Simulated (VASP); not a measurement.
## Cu: single point with PBEsol

The system is Cu.

```
Cu
1.0
     0.00000    1.78182    1.78182
     1.78182    0.00000    1.78182
     1.78182    1.78182    0.00000
Cu
1
Direct
  0.00000 0.00000 0.00000
```

```
Program                : VASP 6.6.1
Task                   : single point
Functional             : PBEsol
Potentials or basis    : VASP PAW PBE potentials, release 64 (Cu)
Cutoff                 : 520 eV
k mesh                 : 20 × 20 × 20
Occupations            : methfessel-paxton, width 0.1 eV
Spin                   : no spin polarisation
Dipole correction      : no
Further INCAR settings : ALGO = Fast; EDIFF = 1e-06; NBANDS = 12
```

```json
{"Pressure": "0.7 GPa", "Band gap on the k mesh": "zero (an odd number of electrons rules out a gap without spin polarisation)"}
```

Levels at points of the mesh, in eV from the Fermi level:
| k point | band 2 | band 3 | band 4 | band 5 | band 6 | band 7 | band 8 | band 9 | band 10 | band 11 |
| --- | --- | --- | --- | --- | --- | --- | --- | --- | --- | --- |
| (0.00, 0.00, 0.00) | -3.12 | -3.12 | -3.12 | -2.23 | -2.23 | 22.97 | 25.92 | 25.92 | 25.92 | 28.43 |
| (0.50, 0.00, 0.00) | -3.15 | -3.15 | -1.62 | -1.62 | -1.13 | 4.00 | 21.44 | 22.73 | 22.73 | 25.70 |
| (0.50, 0.50, 0.00) | -4.62 | -1.64 | -1.47 | -1.47 | 1.46 | 7.44 | 13.41 | 13.41 | 18.04 | 21.00 |

Run time: 14 s on 1 thread of Intel(R) Xeon(R) 6975P-C (Granite Rapids), with other jobs on the host, peak memory 0.15 GiB.

Caveat: the PAW data sets were made with another functional, which shifts forces and pressure a little.
